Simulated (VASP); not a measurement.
**NaCl: single point with PBE**

NaCl:

```
Na Cl
1.0
     3.89227    0.00000    0.00000
    -1.94614    3.37081    0.00000
     0.00000    0.00000    6.73682
Na Cl
2 2
Direct
  0.00000 0.00000 0.00000
  0.00000 0.00000 0.50000
  0.33333 0.66667 0.25000
  0.66667 0.33333 0.75000
```

```yaml
Program: VASP 6.6.1
Task: single point
Functional: PBE
Potentials_or_basis: VASP PAW PBE potentials, release 64 (Na_pv, Cl)
Cutoff: 520 eV
k_mesh: 12 × 12 × 4
Occupations: gaussian, width 0.01 eV
Spin: no spin polarisation
Dipole_correction: no
Further_INCAR_settings: ALGO = Normal; EDIFF = 1e-06; NBANDS = 22
```

| Item | Value |
| --- | --- |
| Pressure | 1.2 GPa |
| Band gap on the k mesh | 5.07 eV |

Levels at points of the mesh, in eV from the valence-band top:
| k point | band 10 | band 11 | band 12 | band 13 | band 14 | band 15 | band 16 | band 17 | band 18 | band 19 |
| --- | --- | --- | --- | --- | --- | --- | --- | --- | --- | --- |
| (0.00, 0.00, 0.00) | -0.23 | -0.22 | -0.22 | 0.00 | 0.00 | 5.07 | 7.37 | 10.22 | 10.27 | 11.48 |
| (0.50, 0.00, 0.00) | -1.52 | -1.11 | -0.65 | -0.58 | -0.32 | 7.69 | 7.97 | 8.23 | 9.95 | 10.15 |
| (0.00, 0.00, 0.50) | -1.29 | -0.11 | -0.11 | -0.11 | -0.11 | 6.54 | 6.54 | 9.76 | 9.76 | 11.32 |
| (0.50, 0.00, 0.50) | -1.89 | -0.66 | -0.66 | -0.45 | -0.45 | 7.50 | 7.50 | 8.96 | 8.96 | 10.93 |

It took 41 s on 1 thread of Intel(R) Xeon(R) 6975P-C (Granite Rapids), on a shared host, peak memory 0.24 GiB.

A k mesh can miss the band edges.
